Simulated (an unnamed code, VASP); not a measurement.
TiPt3: VASP beside the unnamed code

Contents of INCAR:

```
SYSTEM = TiPt3
  PREC = Accurate
  ENCUT = 600
  EDIFF = 1E-6
  ISMEAR = 0
  SIGMA = 0.1
  LREAL = .False.
  LASPH = .True.
  NELM = 80
  ALGO = Fast
  ISIF = 3
  LWAVE = .False.
  LCHARG = .False.
  GGA = PS
  IBRION = 2
  NSW = 70
  EDIFFG = -0.005
```

Contents of KPOINTS:

```
Automatic mesh
0
Gamma
  10 10 10
  0 0 0
```

POSCAR

```
TiPt3
1.0
    3.9481842883      0.0000000000      0.0000000000
    0.0000000000      3.9481842883      0.0000000000
    0.0000000000      0.0000000000      3.9481842883
Ti Pt
1 3
Direct
    0.0000000000      0.0000000000      0.0000000000
    0.0000000000      0.5000000000      0.5000000000
    0.5000000000      0.0000000000      0.5000000000
    0.5000000000      0.5000000000      0.0000000000
```

Input for the unnamed code:

```yaml
crystal:
  lattice:
    - [3.9481842883, 0.0, 0.0]
    - [0.0, 3.9481842883, 0.0]
    - [0.0, 0.0, 3.9481842883]
  atoms:
    - { symbol: Ti, position: [0.0, 0.0, 0.0] }
    - { symbol: Pt, position: [0.0, 0.5, 0.5] }
    - { symbol: Pt, position: [0.5, 0.0, 0.5] }
    - { symbol: Pt, position: [0.5, 0.5, 0.0] }
basis:
  ecutwfc: 420
kpoints:
  mp_grid: { grid: [10, 10, 10] }
hamiltonian:
  xc: pbesol
scf:
  occupations: { method: gaussian, width: 0.1 }
output:
  forces: true
  stress: true
  eigenvalues: true
relax:
  adjacent_minimum: "off"
  f_tol: 0.005
  max_steps: 50
  cell: { stress_tol: 0.05 }
```

Alike in both runs: task relaxation of cell and atoms; functional PBEsol; k mesh 10 × 10 × 10; occupations gaussian, width 0.1 eV; no spin polarisation.

```csv
,VASP,unnamed code
version,VASP 6.6.1,unnamed code
potentials or method,"VASP PAW PBE potentials, release 64 (Ti_sv, Pt)","scalar-relativistic, plane waves, PAW"
plane-wave cutoff (eV),600,420
valence electrons in the cell,42,66
```

```tsv
	VASP	unnamed code	unnamed code less VASP
gap on the k mesh at the Fermi level, each at its own relaxed structure (eV)	none	none	-
relaxed volume (Å³/atom)	14.81	14.82	+0.010
relaxed length of the cell vector where the two differ most in proportion (Å)	3.899	3.899	+0.0009
```

VASP's potentials were made for PBE, not for PBEsol. A gap of «none» marks a metal or a gap that the smearing closes. VASP's potentials hold 42 valence electrons a cell and the unnamed code's 66, so a difference there can come from the potentials and not from the codes.

Neither program's run includes spin-orbit coupling.

Time and hardware:

|  | VASP | unnamed code |
| --- | --- | --- |
| wall time | not given | 45 s |
| run on | 1 core | 1 thread |
| processor | Intel Xeon Platinum 8488C (Sapphire Rapids) | Intel Xeon at 2.7 GHz |
| launch command | `mpirun -np 1 vasp_std > vasp.out` | `dft run input.yaml --threads 1 --pin off --max-ram 2560MiB --backend cpu --events-out ev --progress --plain --runs-dir out` |

Each run was timed once on a host shared with other jobs, which can slow it. The unnamed code's time covers its whole relaxation, of 6 steps. The unnamed code was a development build. These times show the scale of the cost.
